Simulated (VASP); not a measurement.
## Fe: single point with r2SCAN

Crystal: Fe.

```
CELL_PARAMETERS angstrom
-1.44300 1.44300 1.44300
1.44300 -1.44300 1.44300
1.44300 1.44300 -1.44300
ATOMIC_POSITIONS crystal
Fe 0.00000 0.00000 0.00000
```

```yaml
Program: VASP 6.6.1
Task: single point
Functional: r2SCAN
Potentials_or_basis: VASP PAW PBE potentials, release 64 (Fe)
Cutoff: 660 eV
k_mesh: 8 × 8 × 8
Occupations: gaussian, width 0.1 eV
Spin: collinear spin, ferromagnetic start
Starting_moments: "[4.0] μB"
Dipole_correction: no
Further_INCAR_settings: ALGO = Normal; EDIFF = 1e-06; NBANDS = 14
```

| Property | Result |
| --- | --- |
| Pressure | -1.1 GPa |
| Net moment | 2.77 μB per cell |
| Site moments | Fe +2.84 μB |
| Valence electrons inside the program's atomic spheres | Fe 7.16 |

Levels at points of the mesh, in eV from the Fermi level:
Spin up:
```tsv
k point	band 3	band 4	band 5	band 6	band 7	band 8
(0.00, 0.00, 0.00)	-3.14	-3.14	-1.97	-1.97	25.36	25.36
(0.50, 0.00, 0.00)	-1.93	-1.82	-0.70	0.50	6.61	18.54
(0.50, 0.50, 0.50)	-0.94	-0.94	-0.94	9.72	9.72	9.72
```
Spin down:
| k point | band 1 | band 2 | band 3 | band 4 | band 5 | band 6 | band 7 | band 8 |
| --- | --- | --- | --- | --- | --- | --- | --- | --- |
| (0.00, 0.00, 0.00) | -8.99 | 0.44 | 0.44 | 0.44 | 2.56 | 2.56 | 25.06 | 25.06 |
| (0.50, 0.00, 0.00) | -3.38 | -0.94 | -0.01 | 2.40 | 2.84 | 3.40 | 9.00 | 18.55 |
| (0.50, 0.50, 0.50) | -2.54 | -2.54 | 3.10 | 3.10 | 3.10 | 10.17 | 10.17 | 10.17 |

Wall time 63 s on 1 thread of Intel Xeon 8481C, with other jobs on the host, peak memory 0.16 GiB.

Caveat: the k points lie up to 0.38 Å⁻¹ apart; the PAW data sets were made with another functional, which shifts forces and pressure a little.
